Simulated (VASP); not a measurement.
Input of a VASP 6.6.1 run:

POSCAR

```
BeS
1.0
    0.0000000000      2.4343066372      2.4343066372
    2.4343066372      0.0000000000      2.4343066372
    2.4343066372      2.4343066372      0.0000000000
Be S
1 1
Direct
    0.0000000000      0.0000000000      0.0000000000
    0.2500000000      0.2500000000      0.2500000000
```

INCAR.step1

```
SYSTEM = BeS
  PREC = Accurate
  ENCUT = 500
  EDIFF = 1E-8
  ISMEAR = 0
  SIGMA = 0.01
  LREAL = .False.
  LASPH = .True.
  NELM = 100
  ALGO = Normal
  LWAVE = .True.
  LCHARG = .False.
  METAGGA = R2SCAN
  LMIXTAU = .True.
```

Contents of INCAR.step2:

```
SYSTEM = BeS
  PREC = Accurate
  ENCUT = 500
  EDIFF = 1E-8
  ISMEAR = 0
  SIGMA = 0.01
  LREAL = .False.
  LASPH = .True.
  NELM = 1
  ALGO = Exact
  LWAVE = .True.
  LCHARG = .False.
  METAGGA = R2SCAN
  LMIXTAU = .True.
  NBANDS = 162
  LOPTICS = .True.
  ISTART = 1
```

INCAR.step3

```
SYSTEM = BeS
  PREC = Accurate
  ENCUT = 500
  EDIFF = 1E-8
  ISMEAR = 0
  SIGMA = 0.01
  LREAL = .False.
  LASPH = .True.
  ALGO = EVGW0
  LWAVE = .False.
  LCHARG = .False.
  METAGGA = R2SCAN
  LMIXTAU = .True.
  NELMGW = 1
  NBANDS = 162
  ENCUTGW = 180.0
  NOMEGA = 96
  PRECFOCK = Fast
  ISTART = 1
  NBANDSGW = 12
  OMEGAMAX = 20
```

Contents of KPOINTS:

```
Automatic mesh
0
Gamma
  6 6 6
  0 0 0
```

Potentials or basis: VASP PAW PBE potentials, release 64 (Be_GW, S_GW).

Launch:

```sh
$ cat potpaw_PBE.64/Be_GW/POTCAR potpaw_PBE.64/S_GW/POTCAR > POTCAR
$ cp INCAR.step1 INCAR
$ mpirun -np 1 vasp_std > vasp.out
$ cp INCAR.step2 INCAR
$ mpirun -np 1 vasp_std > vasp.out
$ cp INCAR.step3 INCAR
$ mpirun -np 1 vasp_std > vasp.out
```

Question: Estimate the quasiparticle gap.

Answer: 4.75 eV.

Question: Predict the least direct quasiparticle gap.

Answer: 7.54 eV.

Question: Estimate the least direct gap of the starting levels on the mesh.

Answer: 6.24 eV.

Question: Predict the band gap of the starting levels on the mesh.

Answer: 3.60 eV.

Caveat: the k points lie up to 0.37 Å⁻¹ apart; bands, screening cutoff and mesh are small and nothing is extrapolated, so the quasiparticle values aren't converged.

Cost: the VASP run behind this (2 atoms in its input) took 5.5 min of wall time on one MPI rank of Intel Xeon 6975P-C (Granite Rapids). The host was shared with other jobs, which can slow a run.
